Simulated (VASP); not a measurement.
# Cr (P6_3/mmc) in VASP: relaxation of cell and atoms with PBEsol

Aim: the relaxation of cell and atoms of Cr with PBEsol.

Everything below comes from runs of VASP 6.6.1. Logs are shortened: lines on timing, memory, paths and dates and some standing lists are left out, and cuts for length are marked.

**1. The cell of the first run**

It takes space group P6_3/mmc (No. 194, hexagonal). Conventional cell: a = 2.453 Å, b = 2.453 Å, c = 4.418 Å, α = 90.00°, β = 90.00°, γ = 120.00°. Cr (site symmetry -6m2) has 12 Cr at 2.45 to 2.62 Å within 3.2 Å.

This isn't the form of Cr at room conditions, which is bcc.

**2. Relaxation of cell and atoms, PBEsol**

INCAR reads:

```
ALGO = Normal ; EDIFF = 1E-6
EDIFFG = -0.01 ; ENCUT = 600
GGA = PS ; IBRION = 2
ISIF = 3 ; ISMEAR = 0
LASPH = True ; LCHARG = False
LREAL = False ; LWAVE = False
NELM = 80 ; NSW = 80
PREC = Accurate ; SIGMA = 0.1
```

KPOINTS reads:

```
k-points
0
Gamma
  18 18 10
```

POSCAR reads:

```
Cr
1.0
    2.4526636119      0.0000000000      0.0000000000
   -1.2263318059      2.1240689948      0.0000000000
    0.0000000000      0.0000000000      4.4182772727
Cr
2
Direct
    0.3333333333      0.6666666667      0.2500000000
    0.6666666667      0.3333333333      0.7500000000
```

Potentials or basis: VASP PAW PBE potentials, release 64 (Cr_pv).

Run with:

```bash
> cat potpaw_PBE.64/Cr_pv/POTCAR > POTCAR
> mpirun -np 1 vasp_std > vasp.out
```

OUTCAR:

```text
EDIFF = 1E-6
   EDIFFG = -0.01
   ENCUT = 600
   GGA = PS
   IBRION = 2
   ISIF = 3
   ISMEAR = 0
   LASPH = True
   LREAL = False
   NELM = 80
   NSW = 80
   PREC = Accurate

 ion  position               nearest neighbor table
   1  0.333  0.667  0.250-   2 2.62   2 2.62   2 2.62   2 2.62   2 2.62   2 2.62
   2  0.667  0.333  0.750-   1 2.62   1 2.62   1 2.62   1 2.62   1 2.62   1 2.62

  LATTYP: Found a hexagonal cell.
 ALAT       =     2.4526636119
 C/A-ratio  =     1.8014199955

  Lattice vectors:

 A1 = (   2.4526636119,   0.0000000000,   0.0000000000)
 A2 = (  -1.2263318059,   2.1240689948,   0.0000000000)
 A3 = (   0.0000000000,   0.0000000000,   4.4182772727)

Analysis of symmetry for initial positions (statically):
=====================================================================
 Subroutine PRICEL returns:
 Original cell was already a primitive cell.

 Routine SETGRP: Setting up the symmetry group for a
 hexagonal supercell.

 Subroutine GETGRP returns: Found 24 space group operations
 (whereof 12 operations were pure point group operations)
 out of a pool of 24 trial point group operations.

The static configuration has the point symmetry D_3d.
 The point group associated with its full space group is D_6h.

Analysis of symmetry for dynamics (positions and initial velocities):
=====================================================================
 Subroutine PRICEL returns:
 Original cell was already a primitive cell.

 Routine SETGRP: Setting up the symmetry group for a
 hexagonal supercell.

 Subroutine GETGRP returns: Found 24 space group operations
 (whereof 12 operations were pure point group operations)
 out of a pool of 24 trial point group operations.

The dynamic configuration has the point symmetry D_3d.
 The point group associated with its full space group is D_6h.

 Subroutine INISYM returns: Found 24 space group operations
 (whereof 12 operations are pure point group operations),
 and found     1 'primitive' translations

----------------------------------------------------------------------------------------

                                     Primitive cell

  volume of cell :      23.0176

  direct lattice vectors                    reciprocal lattice vectors
     2.452663612  0.000000000  0.000000000     0.407719997  0.235397250  0.000000000
    -1.226331806  2.124068995  0.000000000     0.000000000  0.470794500  0.000000000
     0.000000000  0.000000000  4.418277273     0.000000000  0.000000000  0.226332559

[... 90 lines left out ...]
   ISYM   =      2    0-nonsym 1-usesym 2-fastsym
   POTIM  = 0.5000    time-step for ionic-motion
   TEBEG  =    0.0;   TEEND  =   0.0 temperature during run
   PSTRESS=    0.0 pullay stress
   NELECT =      24.0000    total number of electrons
   NUPDOWN=      -1.0000    fix difference up-down
   EMIN   =  10.00;   EMAX   =-10.00  energy-range for DOS
   EFERMI =   0.00;   METHOD = LEGACY
   ISMEAR =     0;   SIGMA  =   0.10  broadening in eV -4-tet -1-fermi 0-gaus
   EFERMI_NEDOS =   21; number of points for ismear=-14 and -15
   IALGO  =     38    algorithm
   IMIX   =      4    mixing-type and parameters
     AMIX     =   0.40;   BMIX     =  1.00
     AMIX_MAG =   1.60;   BMIX_MAG =  1.00
  volume/ion in A,a.u.               =      11.51        77.67
  Fermi-wavevector in a.u.,A,eV,Ry     =   1.660066  3.137070 37.495201  2.755820
  Thomas-Fermi vector in A             =   2.747366
   LORBIT       =      0    0 simple, 1 ext, 2 COOP (PROOUT), +10 PAW based schemes
   GGA     = PS    functional components
   LHFCALC =     F    Hartree Fock is set to
   AEXX    =    0.0000 exact exchange contribution
   IVDW    =     0    specifies the selected vdW correction
   LEPSILON=     F    determine dielectric tensor
   LRPA    =     F    only Hartree local field effects (RPA)
 conjugate gradient relaxation of ions
 non-spin polarized calculation
 Gauss-broadening in eV      SIGMA  =   0.10
  energy-cutoff  :      600.00
  volume of cell :       23.02
 maximum number of plane-waves:       795
 NGX is ok and might be reduce to    20
   NGX =  9   NGY =  9   NGZ = 17

--------------------------------------- Ionic step        1  -------------------------------------------

 number of electron      24.0000013 magnetization

 Free energy of the ion-electron system (eV)
  ---------------------------------------------------
  ext. energy  EPLUGINS =         0.00000000
  ---------------------------------------------------
  free energy    TOTEN  =       -19.65474851 eV

  energy without entropy =      -19.64141201  energy(sigma->0) =      -19.64808026

------------------------ aborting loop because EDIFF is reached ----------------------------------------

  FORCE on cell =-STRESS in cart. coord.  units (eV):
  Direction    XX          YY          ZZ          XY          YZ          ZX
  --------------------------------------------------------------------------------------
  -------------------------------------------------------------------------------------
  Total       -0.0597663     -0.0597663     -0.3035036     -0.0000000      0.0000000      0.0000000
  in kB       -4.1601366     -4.1601366    -21.1258839     -0.0000000      0.0000000      0.0000000
  external PRESSURE =      -9.8153857 kB  Pullay stress =       0.0000000 kB
[... 131 lines left out ...]
--------------------------------------- Ionic step        5  -------------------------------------------

 number of electron      24.0000009 magnetization

 Free energy of the ion-electron system (eV)
  ---------------------------------------------------
  ext. energy  EPLUGINS =         0.00000000
  ---------------------------------------------------
  free energy    TOTEN  =       -19.65549898 eV

  energy without entropy =      -19.64198642  energy(sigma->0) =      -19.64874270

 E-fermi :  10.7645     XC(G=0): -13.8574

 val. band max:       10.7639569943   @ k =   0.2778   0.1667   0.2000
 cond. band min:      10.7645300811   @ k =   0.2222   0.2222   0.3000
 fundamental gap:      0.0005730868
 Fermi energy:        10.7645271352

 k-point     1 :       0.0000    0.0000    0.0000
  band No.  band energies     occupation
      1     -32.3923      2.00000
      2     -31.6290      2.00000
      3     -31.4540      2.00000
      4     -31.4540      2.00000
      5     -31.3823      2.00000
      6     -31.3823      2.00000
[... 433 lines left out ...]
      3     -31.9828      2.00000
      4     -31.7631      2.00000
      5     -31.7397      2.00000
      6     -31.6364      2.00000
[... 8 lines left out ...]
     15      13.0048      0.00000
     16      13.5170      0.00000

 [... further k-points ...]
[... 5 lines left out ...]
  --------------------------------------------------------------------------------------
  -------------------------------------------------------------------------------------
  Total       -0.0044238     -0.0044238      0.0039937     -0.0000000     -0.0000000      0.0000000
  in kB       -0.3092125     -0.3092125      0.2791485     -0.0000000     -0.0000000      0.0000000
  external PRESSURE =      -0.1130921 kB  Pullay stress =       0.0000000 kB
[... 17 lines left out ...]
  FREE ENERGIE OF THE ION-ELECTRON SYSTEM (eV)
  ---------------------------------------------------
  free  energy   TOTEN  =       -19.6554989776 eV

  energy  without entropy=      -19.6419864239  energy(sigma->0) =      -19.64874270

 reached required accuracy - stopping structural energy minimisation
```

CONTCAR:

```text
Cr
   1.00000000000000
     2.4537353490999032    0.0000000000000251   -0.0000000000000000
    -1.2268676744999079    2.1249971464412281    0.0000000000000000
     0.0000000000000000   -0.0000000000000000    4.3960238432778045
  Cr
     2
Direct
     0.3333333332999970    0.6666666667000030    0.2500000000000000
     0.6666666667000030    0.3333333332999970    0.7500000000000000

  0.00000000E+00  0.00000000E+00  0.00000000E+00
  0.00000000E+00  0.00000000E+00  0.00000000E+00
```

Wall time 2 min (1 thread of Intel Xeon 6975P-C (Granite Rapids), shared host); peak memory 0.21 GiB.

Results:

```
Free energy                           : -19.6555 eV
Relaxed volume                        : 11.46 Å³/atom
Relaxed cell                          : a = 2.454 Å, b = 2.454 Å, c = 4.396 Å, α = 90.00°, β = 90.00°, γ = 120.00°
Space group after relaxing (to 0.1 Å) : P6_3/mmc (No. 194)
Energy gained by relaxing             : 0.4 meV/atom
Ionic steps                           : 5
Pressure after relaxing               : 0.0 GPa
Band gap on the k mesh                : zero (bands 12 and 13 overlap by 1.33 eV)
```

The path:
```tsv
step	energy change (eV)	largest force (eV/Å)	pressure (GPa)	volume (Å³)
1	0.0000	0.0000	-0.98	23.02
2	-0.0001	0.0000	1.47	22.78
3	-0.0006	0.0000	0.29	22.90
4	-0.0007	0.0000	-0.10	22.93
5	-0.0008	0.0000	-0.01	22.92
```

Final structure:
```
Cr
1.0
     2.45374    0.00000    0.00000
    -1.22687    2.12500    0.00000
     0.00000    0.00000    4.39602
Cr
2
Direct
  0.33333 0.66667 0.25000
  0.66667 0.33333 0.75000
```

Caveat: the PAW data sets were made with another functional, which shifts forces and pressure a little; the run has no spin polarisation. Spin polarisation is off, so any magnetic state and its effect on volume and gap are missing.
